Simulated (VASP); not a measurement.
Write the native input for VASP 6.6.1 that does the following.

- Task: single point
- Functional: PBE
- Dispersion: D3(BJ)
- Potentials or basis: VASP PAW PBE potentials, release 64 (Sr_sv, Br, I)
- Cutoff: 520 eV
- k mesh: 6 × 6 × 1
- Occupations: gaussian, width 0.02 eV
- Spin: no spin polarisation
- Dipole correction: yes
- Further INCAR settings: ALGO = Normal; EDIFF = 1e-06; NBANDS = 19

The structure of SrIBr lies in POSCAR:

```
SrIBr
1.0
    4.3360710977      0.0000000000      0.0000000000
   -2.1680355488      3.8317833910      0.0000000000
    0.0000000000      0.0000000000     32.0000000000
Sr Br I
1 1 1
Direct
    0.0016044863      0.0032089727      0.5034204694
    0.3325966985      0.6651933971      0.5582930711
    0.3324654818      0.6649309636      0.4382864595
```

This cell differs from its parent crystal: strain along x -0.020, then relaxed in part.

The input as run:

INCAR

```
PREC = Accurate
ENCUT = 520
EDIFF = 1E-6
ISMEAR = 0
SIGMA = 0.02
LREAL = F
LASPH = T
NELM = 100
ALGO = Normal
ISIF = 2
LWAVE = F
LCHARG = F
LDIPOL = T
IDIPOL = 3
DIPOL = 0.5 0.5 0.500
GGA = PE
IVDW = 12
NBANDS = 19
```

KPOINTS

```
regular mesh
0
Gamma
  6 6 1
```

Potentials or basis: VASP PAW PBE potentials, release 64 (Sr_sv, Br, I).

Run with:

```sh
$ cat potpaw_PBE.64/Sr_sv/POTCAR potpaw_PBE.64/Br/POTCAR potpaw_PBE.64/I/POTCAR > POTCAR
$ mpirun -np 1 vasp_std > vasp.out
```

It gave:

The largest force is 0.016 eV/Å. The band gap on the k mesh is 3.48 eV (least direct gap 3.83 eV). The dispersion energy per atom is -0.180 eV.

Caveat: the cell differs from its parent crystal (strain along x -0.020, then relaxed in part); spin-orbit coupling is left out, which moves the levels of the heavy elements.

Run time: 2.7 min on 1 thread of AMD EPYC 9R45 96-Core Processor (Zen 5) (shared host), peak memory 0.68 GiB.
